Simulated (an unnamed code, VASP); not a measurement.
## Two plane-wave programs on VH3

The input INCAR:

```
SYSTEM = VH3
PREC = Accurate
ENCUT = 600
EDIFF = 1E-7
ISMEAR = 0
SIGMA = 0.1
LREAL = .FALSE.
LASPH = .TRUE.
NELM = 150
ALGO = Normal
ISIF = 3
LWAVE = .FALSE.
LCHARG = .FALSE.
ISPIN = 2
MAGMOM = 1.95 1.95 0 0 0 0 0 0
LORBIT = 11
LMAXMIX = 4
GGA = PE
IBRION = 2
NSW = 90
EDIFFG = -0.04
```

File KPOINTS:

```
regular mesh
0
G
  6 6 6
  0 0 0
```

File POSCAR:

```
VH3
1.0
    4.4944731697      0.0000000000      0.0000000000
   -2.2472365848      3.8923279416      0.0000000000
    0.0000000000      0.0000000000      3.6075081813
V H
2 6
Direct
    0.3333333333      0.6666666667      0.2500000000
    0.6666666667      0.3333333333      0.7500000000
    0.8330000000      0.6660000000      0.2500000000
    0.1670000000      0.8330000000      0.7500000000
    0.3340000000      0.1670000000      0.2500000000
    0.1670000000      0.3340000000      0.7500000000
    0.8330000000      0.1670000000      0.2500000000
    0.6660000000      0.8330000000      0.7500000000
```

Input for the unnamed code:

```yaml
crystal:
  lattice:
    - [4.4944731697, 0.0, 0.0]
    - [-2.2472365848, 3.8923279416, 0.0]
    - [0.0, 0.0, 3.6075081813]
  atoms:
    - { symbol: V, position: [0.3333333333, 0.6666666667, 0.25], spin: 1.95 }
    - { symbol: V, position: [0.6666666667, 0.3333333333, 0.75], spin: 1.95 }
    - { symbol: H, position: [0.833, 0.666, 0.25] }
    - { symbol: H, position: [0.167, 0.833, 0.75] }
    - { symbol: H, position: [0.334, 0.167, 0.25] }
    - { symbol: H, position: [0.167, 0.334, 0.75] }
    - { symbol: H, position: [0.833, 0.167, 0.25] }
    - { symbol: H, position: [0.666, 0.833, 0.75] }
basis:
  ecutwfc: 420
kpoints:
  mp_grid: { grid: [6, 6, 6] }
hamiltonian:
  xc: pbe
scf:
  occupations: { method: gaussian, width: 0.1 }
  lower_state_search: "off"
output:
  forces: true
  stress: true
  eigenvalues: true
  populations: true
magnetization:
  spin_polarized: true
relax:
  adjacent_minimum: "off"
  f_tol: 0.04
  max_steps: 70
  cell: { stress_tol: 0.4 }
```

Alike in both runs: task relaxation of cell and atoms; functional PBE; k mesh 6 × 6 × 6; occupations gaussian, width 0.1 eV; collinear spin.

|  | VASP | unnamed code |
| --- | --- | --- |
| version | VASP 6.6.1 | unnamed code |
| potentials or method | VASP PAW PBE potentials, release 64 (V_sv, H), cutoff 600 eV | scalar-relativistic, plane waves, PAW |
| valence electrons in the cell | 32 | 32 |

The unnamed code gave:

| Property | Result |
| --- | --- |
| gap on the k mesh at the Fermi level, each at its own relaxed structure (eV) | none |
| net moment per atom (μB) | 0.00 |
| relaxed volume (Å³/atom) | 5.45 |
| relaxed cell length with the largest relative difference (Å) | 2.889 |

Question: Estimate VASP's values.

Answer: gap on the k mesh at the Fermi level, each at its own relaxed structure (eV): none; net moment per atom (μB): 0.00; relaxed volume (Å³/atom): 5.44; relaxed cell length with the largest relative difference (Å): 2.897.

A gap of «none» marks a metal or a gap that the smearing closes. The unnamed code's warnings: seeded moment not kept.

Noted on VASP's run: the volume moved by over 15 %.

Time and hardware:

|  | unnamed code | VASP |
| --- | --- | --- |
| wall time | 70 s | not given |
| run on | 1 thread | 1 core |
| processor | Arm Neoverse V1 | Intel Xeon 8259CL |
| launch command | `dft run input.yaml --threads 1 --pin off --max-ram 2560MiB --backend cpu --events-out ev --progress --plain --runs-dir out` | `mpirun -np 1 vasp_std > vasp.out` |

Each time is that of a single run on a host shared with other jobs, which can slow it. The unnamed code's time covers its whole relaxation, of 7 steps. The unnamed code was a development build.
